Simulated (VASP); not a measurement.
# Ti (P6_3/mmc) in VASP: single point with PBE

Aim: the single point of Ti with PBE.

Program: VASP 6.6.1. These are calculated values, not measurements. Logs are shortened: lines on timing, memory, paths and dates and some standing lists are left out, and cuts for length are marked.

## (1) The cell of the first run

The structure is hexagonal, space group P6_3/mmc (No. 194). Conventional cell: a = 2.939 Å, b = 2.939 Å, c = 4.649 Å, α = 90.00°, β = 90.00°, γ = 120.00°. Ti (site symmetry -6m2) has 12 Ti at 2.88 to 2.94 Å within 3.8 Å.

## (2) Single point, PBE

Contents of INCAR:

```
  PREC = Accurate
  ENCUT = 520
  EDIFF = 1E-6
  ISMEAR = 1
  SIGMA = 0.1
  LREAL = Auto
  LASPH = T
  NELM = 100
  ALGO = Normal
  ISIF = 2
  LWAVE = F
  LCHARG = F
  GGA = PE
  NBANDS = 240
  LUSENCCL = F
```

Contents of KPOINTS:

```
Automatic mesh
0
Gamma
  3 3 3
```

Contents of POSCAR:

```
Ti
1.0
    8.8180724686      0.0000000867      0.0000000000
   -4.4090363094      7.6366747268      0.0000000000
    0.0000000000      0.0000000000      9.2970418644
Ti
36
Direct
    0.1111111111      0.2222222222      0.1250000000
    0.2222222222      0.1111111111      0.3750000000
    0.1111111111      0.2222222222      0.6250000000
    0.2222222222      0.1111111111      0.8750000000
    0.1111111111      0.5555555556      0.1250000000
    0.2222222222      0.4444444444      0.3750000000
    0.1111111111      0.5555555556      0.6250000000
    0.2222222222      0.4444444444      0.8750000000
    0.1111111111      0.8888888889      0.1250000000
    0.2222222222      0.7777777778      0.3750000000
    0.1111111111      0.8888888889      0.6250000000
    0.2222222222      0.7777777778      0.8750000000
    0.4444444444      0.2222222222      0.1250000000
    0.5555555556      0.1111111111      0.3750000000
    0.4444444444      0.2222222222      0.6250000000
    0.5555555556      0.1111111111      0.8750000000
    0.4444444444      0.5555555556      0.1250000000
    0.5555555556      0.4444444444      0.3750000000
    0.4444444444      0.5555555556      0.6250000000
    0.5555555556      0.4444444444      0.8750000000
    0.4444444444      0.8888888889      0.1250000000
    0.5555555556      0.7777777778      0.3750000000
    0.4444444444      0.8888888889      0.6250000000
    0.5555555556      0.7777777778      0.8750000000
    0.7777777778      0.2222222222      0.1250000000
    0.8888888889      0.1111111111      0.3750000000
    0.7777777778      0.2222222222      0.6250000000
    0.8888888889      0.1111111111      0.8750000000
    0.7777777778      0.5555555556      0.1250000000
    0.8888888889      0.4444444444      0.3750000000
    0.7777777778      0.5555555556      0.6250000000
    0.8888888889      0.4444444444      0.8750000000
    0.7777777778      0.8888888889      0.1250000000
    0.8888888889      0.7777777778      0.3750000000
    0.7777777778      0.8888888889      0.6250000000
    0.8888888889      0.7777777778      0.8750000000
```

Potentials or basis: VASP PAW PBE potentials, release 64 (Ti_sv).

On the command line:

```console
cat potpaw_PBE.64/Ti_sv/POTCAR > POTCAR
mpirun -np 1 vasp_std > vasp.out
```

OUTCAR:

```text
PREC = Accurate
   ENCUT = 520
   EDIFF = 1E-6
   ISMEAR = 1
   LREAL = Auto
   LASPH = T
   NELM = 100
   ISIF = 2
   GGA = PE

 ion  position               nearest neighbor table
   1  0.111  0.222  0.125-   6 2.88   8 2.88  26 2.88  28 2.88   2 2.88   4 2.88
   2  0.222  0.111  0.375-   9 2.88  11 2.88  13 2.88  15 2.88   1 2.88   3 2.88
   3  0.111  0.222  0.625-   6 2.88   8 2.88  26 2.88  28 2.88   2 2.88   4 2.88
   4  0.222  0.111  0.875-   9 2.88  11 2.88  13 2.88  15 2.88   1 2.88   3 2.88
   5  0.111  0.556  0.125-  10 2.88  12 2.88  30 2.88  32 2.88   6 2.88   8 2.88
   6  0.222  0.444  0.375-   1 2.88   3 2.88  17 2.88  19 2.88   5 2.88   7 2.88
[... 28 lines left out ...]
  35  0.778  0.889  0.625-  26 2.88  28 2.88  22 2.88  24 2.88  34 2.88  36 2.88
  36  0.889  0.778  0.875-  29 2.88  31 2.88   9 2.88  11 2.88  33 2.88  35 2.88

  LATTYP: Found a hexagonal cell.
 ALAT       =     8.8180724686
 C/A-ratio  =     1.0543167906

  Lattice vectors:

 A1 = (   8.8180724686,   0.0000000867,   0.0000000000)
 A2 = (  -4.4090363094,   7.6366747268,   0.0000000000)
 A3 = (   0.0000000000,   0.0000000000,   9.2970418644)

Analysis of symmetry for initial positions (statically):
=====================================================================
 Subroutine PRICEL returns following result:

  LATTYP: Found a hexagonal cell.
 ALAT       =     2.9393574892
 C/A-ratio  =     1.5814751861

  Lattice vectors:

 A1 = (   2.9393574892,   0.0000000289,   0.0000000000)
 A2 = (  -1.4696787697,   2.5455582420,   0.0000000000)
 A3 = (   0.0000000000,   0.0000000000,   4.6485209322)

  18 primitive cells build up your supercell.

 Routine SETGRP: Setting up the symmetry group for a
 hexagonal supercell.

 Subroutine GETGRP returns: Found 24 space group operations
 (whereof 12 operations were pure point group operations)
 out of a pool of 24 trial point group operations.

The static configuration has the point symmetry D_3d.
 The point group associated with its full space group is D_6h.

Analysis of symmetry for dynamics (positions and initial velocities):
=====================================================================
 Subroutine PRICEL returns following result:

  LATTYP: Found a hexagonal cell.
 ALAT       =     2.9393574892
 C/A-ratio  =     1.5814751861

  Lattice vectors:

 A1 = (   2.9393574892,   0.0000000289,   0.0000000000)
 A2 = (  -1.4696787697,   2.5455582420,   0.0000000000)
 A3 = (   0.0000000000,   0.0000000000,   4.6485209322)

  18 primitive cells build up your supercell.

 Routine SETGRP: Setting up the symmetry group for a
 hexagonal supercell.

 Subroutine GETGRP returns: Found 24 space group operations
 (whereof 12 operations were pure point group operations)
 out of a pool of 24 trial point group operations.

The dynamic configuration has the point symmetry D_3d.
 The point group associated with its full space group is D_6h.

 Subroutine INISYM returns: Found 24 space group operations
 (whereof 12 operations are pure point group operations),
 and found    18 'primitive' translations

----------------------------------------------------------------------------------------

                                     Primitive cell

  volume of cell :      34.7817

  direct lattice vectors                    reciprocal lattice vectors
     2.939357489  0.000000029  0.000000000     0.340210402  0.196420572 -0.000000000
    -1.469678770  2.545558242  0.000000000    -0.000000004  0.392841137  0.000000000
     0.000000000  0.000000000  4.648520932     0.000000000 -0.000000000  0.215122189

  length of vectors
     2.939357489  2.939357489  4.648520932     0.392841137  0.392841137  0.215122189

  position of ions in fractional coordinates (direct lattice)
     0.333333333  0.666666667  0.250000000
     0.666666667  0.333333333  0.750000000

  ion indices of the primitive-cell ions
   primitive index   ion index
                 1           1
                 2           2

----------------------------------------------------------------------------------------

 KPOINTS: Automatic mesh

Automatic generation of k-mesh.
 Grid dimensions read from file:
 generate k-points for:    3    3    3

 Generating k-lattice:

  Cartesian coordinates                     Fractional coordinates (reciprocal lattice)
     0.037801156  0.021824508 -0.000000000     0.333333333  0.000000000  0.000000000
    -0.000000000  0.043649015  0.000000000     0.000000000  0.333333333  0.000000000
     0.000000000 -0.000000000  0.035853698     0.000000000  0.000000000  0.333333333

  Length of vectors
     0.043649015  0.043649015  0.035853698

  Shift w.r.t. Gamma in fractional coordinates (k-lattice)
     0.000000000  0.000000000  0.000000000

 Subroutine IBZKPT returns following result:
 ===========================================

 Found      6 irreducible k-points:

 Following reciprocal coordinates:
            Coordinates               Weight
  0.000000  0.000000  0.000000      1.000000
  0.333333  0.000000  0.000000      6.000000
  0.333333  0.333333  0.000000      2.000000
  0.000000  0.000000  0.333333      2.000000
  0.333333  0.000000  0.333333     12.000000
  0.333333  0.333333  0.333333      4.000000
   k-points           NKPTS =      6   k-points in BZ     NKDIM =      6   number of bands    NBANDS=    240
   number of dos      NEDOS =    301   number of ions     NIONS =     36
   total plane-waves  NPLWV = 343000
   dimension x,y,z NGX =    70 NGY =   70 NGZ =   70
   dimension x,y,z NGXF=   140 NGYF=  140 NGZF=  140
   ions per type =              36
   NGX,Y,Z   is equivalent  to a cutoff of  13.20, 13.20, 12.52 a.u.
   NGXF,Y,Z  is equivalent  to a cutoff of  26.39, 26.39, 25.03 a.u.
 SYSTEM =  unknown system
   PREC   = accura    normal or accurate (medium, high low for compatibility)
   ISTART =      0    job   : 0-new  1-cont  2-samecut
   ICHARG =      2    charge: 1-file 2-atom 10-const
   ISPIN  =      1    spin polarized calculation?
   LNONCOLLINEAR =      F non collinear calculations
   LSORBIT =      F    spin-orbit coupling
   LASPH  =      T    aspherical Exc in radial PAW
   ENCUT  =  520.0 eV  38.22 Ry    6.18 a.u.  16.40 16.40 17.29*2*pi/ulx,y,z
   NELM   =    100;   NELMIN=  2; NELMDL= -5     # of ELM steps
   EDIFF  = 0.1E-05   stopping-criterion for ELM
   LREAL  =      T    real-space projection
   EDIFFG = 0.1E-04   stopping-criterion for IOM
   NSW    =      0    number of steps for IOM
   IBRION =     -1    ionic relax: 0-MD 1-quasi-New 2-CG
   NFREE  =      0    steps in history (QN), initial steepest desc. (CG)
   ISIF   =      2    stress and relaxation
   ISYM   =      2    0-nonsym 1-usesym 2-fastsym
   POTIM  = 0.5000    time-step for ionic-motion
   TEBEG  =    0.0;   TEEND  =   0.0 temperature during run
   PSTRESS=    0.0 pullay stress
   NELECT =     432.0000    total number of electrons
   NUPDOWN=      -1.0000    fix difference up-down
   EMIN   =  10.00;   EMAX   =-10.00  energy-range for DOS
   EFERMI =   0.00;   METHOD = LEGACY
   ISMEAR =     1;   SIGMA  =   0.10  broadening in eV -4-tet -1-fermi 0-gaus
   EFERMI_NEDOS =   21; number of points for ismear=-14 and -15
   IALGO  =     38    algorithm
   IMIX   =      4    mixing-type and parameters
     AMIX     =   0.40;   BMIX     =  1.00
     AMIX_MAG =   1.60;   BMIX_MAG =  1.00
  volume/ion in A,a.u.               =      17.39       117.36
  Fermi-wavevector in a.u.,A,eV,Ry     =   1.446645  2.733762 28.474006  2.092780
  Thomas-Fermi vector in A             =   2.564690
   LORBIT       =      0    0 simple, 1 ext, 2 COOP (PROOUT), +10 PAW based schemes
   GGA     = PE    functional components
   LHFCALC =     F    Hartree Fock is set to
   AEXX    =    0.0000 exact exchange contribution
   IVDW    =     0    specifies the selected vdW correction
   LEPSILON=     F    determine dielectric tensor
   LRPA    =     F    only Hartree local field effects (RPA)
 non-spin polarized calculation
 Methfessel and Paxton  Order N= 1 SIGMA  =   0.10
  energy-cutoff  :      520.00
  volume of cell :      626.07
 maximum number of plane-waves:     16870
 NGX is ok and might be reduce to    70

 number of electron     432.0000110 magnetization

 Free energy of the ion-electron system (eV)
  ---------------------------------------------------
  ext. energy  EPLUGINS =         0.00000000
  ---------------------------------------------------
  free energy    TOTEN  =      -282.18024102 eV

  energy without entropy =     -282.16967167  energy(sigma->0) =     -282.17671790

 E-fermi :   8.2704     XC(G=0): -11.4916

 val. band max:        8.2294441386   @ k =   0.0000   0.0000   0.3333
 cond. band min:       8.2984319575   @ k =   0.3333   0.3333   0.3333
 fundamental gap:      0.0689878188
 Fermi energy:         8.2704339071

 k-point     1 :       0.0000    0.0000    0.0000
  band No.  band energies     occupation
      1     -48.5439      2.00000
      2     -48.4760      2.00000
      3     -48.4760      2.00000
      4     -48.4622      2.00000
      5     -48.4622      2.00000
      6     -48.4622      2.00000
[... 220 lines left out ...]
    227       8.9053     -0.00000
    228       8.9054     -0.00000

 k-point     2 :       0.3333    0.0000    0.0000
  band No.  band energies     occupation
      1     -48.5321      2.00000
      2     -48.5010      2.00000
      3     -48.4755      2.00000
      4     -48.4755      2.00000
      5     -48.4678      2.00000
      6     -48.4678      2.00000
[... 220 lines left out ...]
    227       8.7044     -0.00000
    228       8.7045     -0.00000

 k-point     3 :       0.3333    0.3333    0.0000
  band No.  band energies     occupation
      1     -48.5106      2.00000
      2     -48.5106      2.00000
      3     -48.5106      2.00000
      4     -48.4532      2.00000
      5     -48.4532      2.00000
      6     -48.4532      2.00000
[... 220 lines left out ...]
    227       8.6960     -0.00000
    228       8.6966     -0.00000

 k-point     4 :       0.0000    0.0000    0.3333
  band No.  band energies     occupation
      1     -48.5349      2.00000
      2     -48.5101      2.00000
      3     -48.4570      2.00000
      4     -48.4570      2.00000
      5     -48.4570      2.00000
      6     -48.4570      2.00000
[... 220 lines left out ...]
    227       8.7244     -0.00000
    228       8.7402     -0.00000

 k-point     5 :       0.3333    0.0000    0.3333
  band No.  band energies     occupation
      1     -48.5235      2.00000
      2     -48.5001      2.00000
      3     -48.4938      2.00000
      4     -48.4740      2.00000
      5     -48.4695      2.00000
      6     -48.4695      2.00000
[... 220 lines left out ...]
    227       8.6509     -0.00000
    228       8.6973     -0.00000

 k-point     6 :       0.3333    0.3333    0.3333
  band No.  band energies     occupation
      1     -48.5030      2.00000
      2     -48.5030      2.00000
      3     -48.5030      2.00000
      4     -48.4820      2.00000
      5     -48.4820      2.00000
      6     -48.4820      2.00000
[... 220 lines left out ...]
    227       8.5926     -0.00005
    228       8.5926     -0.00005
 [bands above 228 left out]

------------------------ aborting loop because EDIFF is reached ----------------------------------------

  FORCE on cell =-STRESS in cart. coord.  units (eV):
  Direction    XX          YY          ZZ          XY          YZ          ZX
  --------------------------------------------------------------------------------------
  -------------------------------------------------------------------------------------
  Total       -1.0648981     -1.0648981     -1.8461655      0.0000000      0.0000000      0.0000000
  in kB       -2.7251845     -2.7251845     -4.7245284      0.0000000      0.0000000      0.0000000
  external PRESSURE =      -3.3916325 kB  Pullay stress =       0.0000000 kB

 VOLUME and BASIS-vectors are now :
 -----------------------------------------------------------------------------
  energy-cutoff  :      520.00
  volume of cell :      626.07
      direct lattice vectors                 reciprocal lattice vectors
     8.818072469  0.000000087  0.000000000     0.113403467  0.065473524 -0.000000000
    -4.409036309  7.636674727  0.000000000    -0.000000001  0.130947046  0.000000000
     0.000000000  0.000000000  9.297041864     0.000000000 -0.000000000  0.107561095

 POSITION                                       TOTAL-FORCE (eV/Angst)
 -----------------------------------------------------------------------------------
     -0.00000      1.69704      1.16213         0.000000      0.000000     -0.000000
      1.46968      0.84852      3.48639        -0.000000     -0.000000      0.000000
     -0.00000      1.69704      5.81065         0.000000      0.000000      0.000000
      1.46968      0.84852      8.13491        -0.000000     -0.000000      0.000000
     -1.46968      4.24260      1.16213        -0.000000     -0.000000     -0.000000
     -0.00000      3.39408      3.48639        -0.000000     -0.000000      0.000000
[... 28 lines left out ...]
      2.93936      6.78816      5.81065        -0.000000      0.000000     -0.000000
      4.40904      5.93964      8.13491        -0.000000     -0.000000      0.000000
 -----------------------------------------------------------------------------------
    total drift:                                0.000000      0.000000      0.000000

  FREE ENERGIE OF THE ION-ELECTRON SYSTEM (eV)
  ---------------------------------------------------
  free  energy   TOTEN  =      -282.1802410170 eV

  energy  without entropy=     -282.1696716738  energy(sigma->0) =     -282.17671790
```

Run time: 2.5 min. Hardware: 1 × NVIDIA H100 80GB with 1 thread of AMD EPYC 7R13 (Zen 3), shared host; peak memory 1.9 GiB.

Results:

* Free energy: -282.1802 eV
* Pressure: -0.3 GPa
* Band gap on the k mesh: zero (bands 216 and 217 overlap by 0.10 eV)

Levels at points of the mesh, in eV from the Fermi level:
```tsv
k point	band 214	band 215	band 216	band 217	band 218	band 219
(0.00, 0.00, 0.00)	-0.17	-0.17	-0.17	0.14	0.14	0.28
```

The gap in the log of VASP goes by the Fermi energy; the results here count the filled bands.